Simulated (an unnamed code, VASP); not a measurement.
**One calculation of Sr2Li3Mo, two programs**

Contents of INCAR:

```
SYSTEM = Sr2Li3Mo
  PREC = Accurate
  ENCUT = 1000
  EDIFF = 1E-6
  ISMEAR = 0
  SIGMA = 0.1
  LREAL = .False.
  LASPH = .True.
  NELM = 300
  ALGO = All
  ISIF = 2
  LWAVE = .False.
  LCHARG = .False.
  ISPIN = 2
  MAGMOM = 0 0 0 0 0 1
  LORBIT = 11
  LMAXMIX = 4
  GGA = PE
  NBANDS = 34
  GGA_COMPAT = .False.
  ISEARCH = 1
  KPAR = 4
```

KPOINTS

```
Automatic mesh
0
Gamma
  6 6 2
  0 0 0
```

Contents of POSCAR:

```
Sr2Li3Mo
1.0
    5.0325786348      0.0000000000      0.0000000000
   -2.5162893174      4.3583409443      0.0000000000
    0.0000000000      0.0000000000     11.6427676969
Li Sr Mo
3 2 1
Direct
    0.0000000000      0.0000000000      0.2561024717
    0.0000000000      0.0000000000      0.7438975283
    0.0000000000      0.0000000000      0.0000000000
    0.3333333333      0.6666666667      0.6124229223
    0.6666666667      0.3333333333      0.3875770777
    0.0000000000      0.0000000000      0.5000000000
```

Input for the unnamed code:

```yaml
crystal:
  lattice:
    - [5.0325786348, 0.0, 0.0]
    - [-2.5162893174, 4.3583409443, 0.0]
    - [0.0, 0.0, 11.6427676969]
  atoms:
    - { symbol: Li, position: [0.0, 0.0, 0.2561024717] }
    - { symbol: Li, position: [0.0, 0.0, 0.7438975283] }
    - { symbol: Li, position: [0.0, 0.0, 0.0] }
    - { symbol: Sr, position: [0.3333333333, 0.6666666667, 0.6124229223] }
    - { symbol: Sr, position: [0.6666666667, 0.3333333333, 0.3875770777] }
    - { symbol: Mo, position: [0.0, 0.0, 0.5], spin: 1.0 }
basis:
  ecutwfc: 420
kpoints:
  mp_grid: { grid: [6, 6, 2] }
hamiltonian:
  xc: pbe
scf:
  occupations: { method: gaussian, width: 0.1 }
  lower_state_search: "off"
output:
  forces: true
  stress: true
  eigenvalues: true
  populations: true
magnetization:
  spin_polarized: true
```

Alike in both runs: task single point; functional PBE; k mesh 6 × 6 × 2; occupations gaussian, width 0.1 eV; collinear spin.

|  | VASP | unnamed code |
| --- | --- | --- |
| version | VASP 6.6.1 | unnamed code |
| potentials or method | VASP PAW PBE potentials, release 64 (Li_sv, Sr_sv, Mo_sv) | scalar-relativistic, plane waves, PAW |
| plane-wave cutoff (eV) | 1000 | 420 |
| valence electrons in the cell | 43 | 43 |

The unnamed code gave:

```
gap on the k mesh at the Fermi level (eV)                     : none
pressure (GPa)                                                : 0.6
traceless stress, the component that is largest in VASP (GPa) : 0.36
rms of the force components (eV/Å)                            : 0.105
net moment per atom (μB)                                      : 0.51
size of the moment on the site where the two differ most (μB) : 2.28
```

Task: What did VASP give for the same quantities?

Result: gap on the k mesh at the Fermi level (eV): none; pressure (GPa): 0.7; traceless stress, the component that is largest in VASP (GPa): 0.35; rms of the force components (eV/Å): 0.109; net moment per atom (μB): 0.51; size of the moment on the site where the two differ most (μB): 2.48.

Site moments also hang on the region over which each program counts them. Atom by atom the forces differ by 0.004 eV/Å (rms over components). A gap of «none» marks a metal or a gap that the smearing closes. With one functional, cell and mesh, what is left measures potentials, basis and numerics.

Time and hardware:

|  | unnamed code | VASP |
| --- | --- | --- |
| wall time | 8.9 s | not given |
| run on | 1 thread | 4 cores (one MPI rank each) |
| processor | Intel Xeon 6975P-C (Granite Rapids) | AMD EPYC 7R43 (Zen 3) |
| launch command | `dft run input.yaml --threads 1 --pin off --max-ram 2560MiB --backend cpu --events-out ev --progress --plain --runs-dir out` | `mpirun -np 4 vasp_std > vasp.out` |

Each run was timed once on a shared host, so it is rough. A time includes anything else that the run computed. The unnamed code was a development build. These times show the scale of the cost.
